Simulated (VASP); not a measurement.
Runs of VASP 6.6.1 on SnTe. The structure is that of space group Fm-3m (No. 225), or close to it. The cells are those of the table. 

```csv
task,cell,k mesh,smearing,gap on the mesh (eV),pressure (GPa),relaxed volume (Å³/atom)
relaxation of cell and atoms,"relaxed from a = 4.505 Å, angles 60.0°, 2 atoms",12 × 12 × 12,gaussian 0.1 eV,0.21,0.0,30.35
relaxation of cell and atoms,"relaxed from a = 4.409 Å, angles 60.0°, 2 atoms",10 × 10 × 10,gaussian 0.01 eV,0.21,0.0,30.34
single point,"a = 4.505 Å, angles 60.0°, 2 atoms",6 × 6 × 6,gaussian 0.1 eV,(a),-2.8,-
single point,"a = 4.409 Å, angles 60.0°, 2 atoms",10 × 10 × 10,gaussian 0.01 eV,0.21,0.0,-
```

Alike in all rows: level LDA; potentials or basis VASP PAW LDA potentials, release 64 (Sn_d, Te); no spin polarisation; cutoff (eV) 500.

Task: Fill in the values left out.

Result: (a) 0.03.

Caveats: semilocal functionals underestimate gaps, and a narrow one can read as zero; spin-orbit coupling is left out, which moves the levels of the heavy elements.

A k mesh can miss the band edges, and the runs leave out spin-orbit coupling on Sn, Te.

Wall times with 2 atoms in the input: LDA single point (2 runs), 30 to 33 s each; LDA cell relaxation (2 runs), 34 s to 2 min each. They ran on one MPI rank of Intel Xeon (Emerald Rapids) or Intel Xeon 8481C. Launch command: `mpirun -np 1 vasp_std > vasp.out`. This isn't a like-for-like benchmark. The hosts were shared with other jobs, which can slow a run.
